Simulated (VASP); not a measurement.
Zn: relaxation of cell and atoms with PBEsol

The system is Zn.

```
Zn
1.0
     2.67000    0.00000    0.00000
    -1.33500    2.31229    0.00000
     0.00000    0.00000    4.96600
Zn
2
Direct
  0.33333 0.66667 0.25000
  0.66667 0.33333 0.75000
```

| Item | Value |
| --- | --- |
| Program | VASP 6.6.1 |
| Task | relaxation of cell and atoms |
| Functional | PBEsol |
| Potentials or basis | VASP PAW PBE potentials, release 64 (Zn) |
| Cutoff | 500 eV |
| k mesh | 10 × 10 × 5 |
| Occupations | fermi-dirac, width 0.1 eV |
| Spin | no spin polarisation |
| Dipole correction | no |
| Further INCAR settings | ALGO = Normal; EDIFF = 1e-07; IBRION = 2; EDIFFG = -0.02; NSW = 60; ISIF = 3 |

- Relaxed volume: 14.26 Å³/atom
- Relaxed cell: a = 2.608 Å, b = 2.608 Å, c = 4.842 Å, α = 90.00°, β = 90.00°, γ = 120.00°
- Space group after relaxing (to 0.1 Å): P6_3/mmc (No. 194)
- Energy gained by relaxing: 19.5 meV/atom
- Ionic steps: 5
- Pressure after relaxing: 0.0 GPa
- Band gap on the k mesh: zero (bands 12 and 13 overlap by 4.10 eV)

Step by step:
```csv
step,energy change (eV),largest force (eV/Å),pressure (GPa),volume (Å³)
1,0.0000,0.0000,-5.48,30.66
2,-0.0373,0.0000,0.76,28.39
3,-0.0381,0.0000,-0.10,28.64
4,-0.0387,0.0000,-0.03,28.58
5,-0.0389,0.0000,0.02,28.53
```

Final structure:
```yaml
crystal:
  lattice:
    - [2.60829, 0.00000, 0.00000]
    - [-1.30415, 2.25885, 0.00000]
    - [0.00000, 0.00000, 4.84224]
  atoms:
    - { symbol: Zn, position: [0.33333, 0.66667, 0.25000] }
    - { symbol: Zn, position: [0.66667, 0.33333, 0.75000] }
```

Levels at points of the mesh, in eV from the Fermi level:
| k point | band 10 | band 11 | band 12 | band 13 | band 14 | band 15 |
| --- | --- | --- | --- | --- | --- | --- |
| (0.00, 0.00, 0.00) | -7.09 | -7.09 | -3.91 | -2.91 | 14.26 | 17.99 |
| (0.50, 0.00, 0.00) | -6.87 | -2.98 | -2.14 | 2.85 | 3.66 | 4.55 |

Run time: 100 s on 1 thread of Intel Xeon 8481C, with other jobs on the host, peak memory 0.15 GiB.

Caveat: the PAW data sets were made with another functional, which shifts forces and pressure a little.
